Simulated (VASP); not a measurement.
# YOsC4N4 (P-43m) in VASP: further runs, part 2 of 2

VASP 6.6.1. The steps go on from the part before.

## Step 3: Single point, PBE, collinear spin

This run uses another cell than the first one, of 22.61 Å³/atom.

INCAR

```
PREC = Accurate
ENCUT = 520
EDIFF = 1E-7
ISMEAR = 0
SIGMA = 0.1
LREAL = False
LASPH = True
NELM = 150
ALGO = Normal
ISIF = 2
LWAVE = False
LCHARG = False
ISPIN = 2
MAGMOM = 0 1 0 0 0 0 0 0 0 0
LORBIT = 11
LMAXMIX = 4
GGA = PE
NBANDS = 42
```

KPOINTS

```
Automatic mesh
0
Gamma
  4 4 4
```

POSCAR

```
YOsC4N4
1.0
    6.0922000400      0.0000000000      0.0000000000
    0.0000000000      6.0922000400      0.0000000000
    0.0000000000      0.0000000000      6.0922000400
Y Os C N
1 1 4 4
Direct
    0.5000000000      0.5000000000      0.5000000000
    0.0000000000      0.0000000000      0.0000000000
    0.1796815800      0.1796815800      0.1796815800
    0.1796815800      0.8203184200      0.8203184200
    0.8203184200      0.1796815800      0.8203184200
    0.8203184200      0.8203184200      0.1796815800
    0.2905610300      0.2905610300      0.2905610300
    0.2905610300      0.7094389700      0.7094389700
    0.7094389700      0.2905610300      0.7094389700
    0.7094389700      0.7094389700      0.2905610300
```

Potentials or basis: VASP PAW PBE potentials, release 64 (Y_sv, Os, C, N).

Command:

```bash
$ cat potpaw_PBE.64/Y_sv/POTCAR potpaw_PBE.64/Os/POTCAR potpaw_PBE.64/C/POTCAR potpaw_PBE.64/N/POTCAR > POTCAR
$ mpirun -np 1 vasp_std > vasp.out
```

OUTCAR:

```text
PREC = Accurate
   ENCUT = 520
   EDIFF = 1E-7
   ISMEAR = 0
   LREAL = False
   LASPH = True
   NELM = 150
   ISIF = 2
   ISPIN = 2
   LORBIT = 11
   GGA = PE

 ion  position               nearest neighbor table
   1  0.500  0.500  0.500-   7 2.21   8 2.21   9 2.21  10 2.21
   2  0.000  0.000  0.000-   3 1.90   4 1.90   5 1.90   6 1.90
   3  0.180  0.180  0.180-   7 1.17   2 1.90
   4  0.180  0.820  0.820-   8 1.17   2 1.90
   5  0.820  0.180  0.820-   9 1.17   2 1.90
   6  0.820  0.820  0.180-  10 1.17   2 1.90
   7  0.291  0.291  0.291-   3 1.17   1 2.21
   8  0.291  0.709  0.709-   4 1.17   1 2.21
   9  0.709  0.291  0.709-   5 1.17   1 2.21
  10  0.709  0.709  0.291-   6 1.17   1 2.21

  LATTYP: Found a simple cubic cell.
[... 1083 lines left out ...]
    total drift:                                0.000000      0.000000     -0.000000

  FREE ENERGIE OF THE ION-ELECTRON SYSTEM (eV)
  ---------------------------------------------------
  free  energy   TOTEN  =       -86.6779574866 eV

  energy  without entropy=      -86.6765090731  energy(sigma->0) =      -86.67723328

 total charge

# of ion       s       p       d       f       tot
--------------------------------------------------
    1        2.194   6.451   1.006   0.113   9.764
    2        0.750   0.977   6.294   0.000   8.021
    3        0.955   1.670   0.000   0.000   2.625
    4        0.955   1.670   0.000   0.000   2.625
    5        0.955   1.670   0.000   0.000   2.625
    6        0.955   1.670   0.000   0.000   2.625
    7        1.300   2.643   0.000   0.000   3.943
    8        1.300   2.643   0.000   0.000   3.943
    9        1.300   2.643   0.000   0.000   3.943
   10        1.300   2.643   0.000   0.000   3.943
--------------------------------------------------
tot         11.966  24.680   7.300   0.113  44.058

 magnetization (x)

# of ion       s       p       d       f       tot
--------------------------------------------------
    1        0.000   0.019   0.075   0.005   0.099
    2        0.012   0.339   0.788   0.000   1.140
    3        0.009   0.019   0.000   0.000   0.027
    4        0.009   0.019   0.000   0.000   0.027
    5        0.009   0.019   0.000   0.000   0.027
    6        0.009   0.019   0.000   0.000   0.027
    7        0.007   0.137   0.000   0.000   0.143
    8        0.007   0.137   0.000   0.000   0.143
    9        0.007   0.137   0.000   0.000   0.143
   10        0.007   0.137   0.000   0.000   0.143
--------------------------------------------------
tot          0.072   0.980   0.863   0.005   1.920
```

stdout:

```text
POSCAR found type information on POSCAR Y OsC N
 POSCAR found :  4 types and      10 ions
 scaLAPACK will be used
 LDA part: xc-table for (Slater+PW92), standard interpolation
 POSCAR, INCAR and KPOINTS ok, starting setup
 FFT: planning ... GRIDC
 FFT: planning ... GRID_SOFT
 FFT: planning ... GRID
 WAVECAR not read
 entering main loop
```

Run time: 5.5 min. Hardware: 1 thread of Intel Xeon 8481C, shared host; peak memory 0.5 GiB.

Results:

- Free energy: -86.6780 eV
- Pressure: 6.4 GPa
- Largest force: 2.586 eV/Å
- Band gap on the k mesh: 0.28 eV (least direct gap 0.32 eV)
- Net moment: 2.99 μB per cell
- Site moments: Y +0.10; Os +1.14; C +0.03; N +0.14 μB
- Valence electrons inside the program's atomic spheres: Y 9.76; Os 8.02; C 2.62; N 3.94

Forces on the atoms (eV/Å):
```
Y    0.000  0.000  0.000
Os   0.000  0.000  0.000
C   -0.875 -0.875 -0.875
C   -0.875  0.875  0.875
C    0.875 -0.875  0.875
C    0.875  0.875 -0.875
N    1.493  1.493  1.493
N    1.493 -1.493 -1.493
N   -1.493  1.493 -1.493
N   -1.493 -1.493  1.493
```

Levels at points of the mesh, in eV from the valence-band top:
Spin up:
| k point | band 26 | band 27 | band 28 | band 29 | band 30 | band 31 | band 32 | band 33 |
| --- | --- | --- | --- | --- | --- | --- | --- | --- |
| (0.00, 0.00, 0.00) | -2.01 | -0.28 | -0.28 | -0.28 | 3.04 | 3.04 | 3.76 | 3.76 |
| (0.50, 0.00, 0.00) | -1.65 | -0.41 | -0.17 | -0.17 | 2.19 | 3.05 | 3.20 | 3.20 |
| (0.50, 0.50, 0.00) | -1.66 | -0.37 | 0.00 | 0.00 | 2.15 | 3.02 | 3.02 | 3.26 |
| (0.50, 0.50, 0.50) | -1.96 | -0.01 | -0.01 | -0.01 | 3.05 | 3.05 | 3.69 | 3.69 |
Spin down:
```csv
k point,band 24,band 25,band 26,band 27,band 28,band 29
"(0.00, 0.00, 0.00)",-4.04,-1.58,-1.58,0.45,0.45,0.45
"(0.50, 0.00, 0.00)",-4.03,-1.43,-1.21,0.28,0.59,0.59
"(0.50, 0.50, 0.00)",-4.09,-1.37,-1.22,0.32,0.79,0.79
"(0.50, 0.50, 0.50)",-3.92,-1.53,-1.53,0.74,0.74,0.74
```

Caveat: the cell stands under pressure; spin-orbit coupling is left out, which moves the levels of the heavy elements; forces of over 1 eV/Å act on the atoms, so gaps and moduli don't describe the material at rest.

## Step 4: Single point, PBE, collinear spin

This run uses another cell than the first one, of 23.78 Å³/atom.

INCAR

```
ALGO = Normal
EDIFF = 1E-7
ENCUT = 520
GGA = PE
ISIF = 2
ISMEAR = 0
ISPIN = 2
LASPH = T
LCHARG = F
LMAXMIX = 4
LORBIT = 11
LREAL = F
LWAVE = F
MAGMOM = 0 1 0 0 0 0 0 0 0 0
NBANDS = 42
NELM = 150
PREC = Accurate
SIGMA = 0.1
```

KPOINTS

```
k-points
0
Gamma
  4 4 4
```

POSCAR

```
YOsC4N4
1.0
    6.1952713419      0.0000000000      0.0000000000
    0.0000000000      6.1952713419      0.0000000000
    0.0000000000      0.0000000000      6.1952713419
Y Os C N
1 1 4 4
Direct
    0.5000000000      0.5000000000      0.5000000000
    0.0000000000      0.0000000000      0.0000000000
    0.1808638453      0.1808638453      0.1808638453
    0.1808638453      0.8191361547      0.8191361547
    0.8191361547      0.1808638453      0.8191361547
    0.8191361547      0.8191361547      0.1808638453
    0.2920525910      0.2920525910      0.2920525910
    0.2920525910      0.7079474090      0.7079474090
    0.7079474090      0.2920525910      0.7079474090
    0.7079474090      0.7079474090      0.2920525910
```

Command:

```bash
$ cat potpaw_PBE.64/Y_sv/POTCAR potpaw_PBE.64/Os/POTCAR potpaw_PBE.64/C/POTCAR potpaw_PBE.64/N/POTCAR > POTCAR
$ mpirun -np 1 vasp_std > vasp.out
```

Run time: 5.8 min. Hardware: 1 thread of Intel Xeon 8481C, shared host; peak memory 0.51 GiB.

Results (log left out):

```yaml
Free_energy: -86.9752 eV
Pressure: 0.6 GPa
Largest_force: 0.208 eV/Å
Band_gap_on_the_k_mesh: 0.34 eV (least direct gap 0.39 eV)
Net_moment: 3.00 μB per cell
Site_moments: Y +0.09; Os +1.21; C +0.03; N +0.14 μB
Valence_electrons_inside_the_program's_atomic_spheres: Y 9.67; Os 7.77; C 2.56; N 3.90
```

Forces on the atoms (eV/Å):
```
Y    0.000  0.000  0.000
Os   0.000  0.000  0.000
C   -0.046 -0.046 -0.046
C   -0.046  0.046  0.046
C    0.046 -0.046  0.046
C    0.046  0.046 -0.046
N    0.120  0.120  0.120
N    0.120 -0.120 -0.120
N   -0.120  0.120 -0.120
N   -0.120 -0.120  0.120
```

Levels at points of the mesh, in eV from the valence-band top:
Spin up:
| k point | band 26 | band 27 | band 28 | band 29 | band 30 | band 31 | band 32 | band 33 |
| --- | --- | --- | --- | --- | --- | --- | --- | --- |
| (0.00, 0.00, 0.00) | -1.86 | -0.24 | -0.24 | -0.24 | 2.95 | 2.95 | 3.57 | 3.57 |
| (0.50, 0.00, 0.00) | -1.53 | -0.37 | -0.14 | -0.14 | 2.18 | 2.95 | 3.13 | 3.13 |
| (0.50, 0.50, 0.00) | -1.54 | -0.32 | 0.00 | 0.00 | 2.13 | 2.99 | 2.99 | 3.12 |
| (0.50, 0.50, 0.50) | -1.82 | -0.01 | -0.01 | -0.01 | 2.95 | 2.95 | 3.57 | 3.57 |
Spin down:
```
           k point  band 22  band 23  band 24  band 25  band 26  band 27  band 28  band 29  band 30  band 31
(0.00, 0.00, 0.00)    -3.80    -3.80    -3.80    -1.41    -1.41     0.51     0.51     0.51     3.10     3.10
(0.50, 0.00, 0.00)    -3.96    -3.81    -3.81    -1.28    -1.07     0.34     0.64     0.64     2.34     3.24
(0.50, 0.50, 0.00)    -3.89    -3.86    -3.86    -1.22    -1.08     0.39     0.81     0.81     2.30     3.15
(0.50, 0.50, 0.50)    -3.70    -3.70    -3.70    -1.37    -1.37     0.78     0.78     0.78     3.11     3.11
```

Caveat: spin-orbit coupling is left out, which moves the levels of the heavy elements. A k mesh can miss the band edges.

## Step 5: The runs side by side

| cell | k mesh | smearing | gap on the mesh (eV) | pressure (GPa) | moment (μB) | largest force (eV/Å) |
| --- | --- | --- | --- | --- | --- | --- |
| a = 6.202 Å, 10 atoms, atomic positions A | 6 × 6 × 6 | gaussian 0.02 eV | 0.35 | 0.4 | 3.00 | 0.26 |
| a = 6.092 Å, 10 atoms, atomic positions B | 4 × 4 × 4 | gaussian 0.1 eV | 0.28 | 6.4 | 2.99 | 2.59 |
| a = 6.195 Å, 10 atoms, atomic positions C | 4 × 4 × 4 | gaussian 0.1 eV | 0.34 | 0.6 | 3.00 | 0.21 |

Alike in all rows: task single point; level PBE; potentials or basis VASP PAW PBE potentials, release 64 (Y_sv, Os, C, N); spin collinear; cutoff (eV) 520.

Caveats: spin-orbit coupling is left out, which moves the levels of the heavy elements; the cell stands under pressure (at least some runs); forces of over 1 eV/Å act on the atoms, so gaps and moduli don't describe the material at rest (at least some runs).

Total energies depend on the potentials used, so only differences within one code and one set of settings carry meaning.
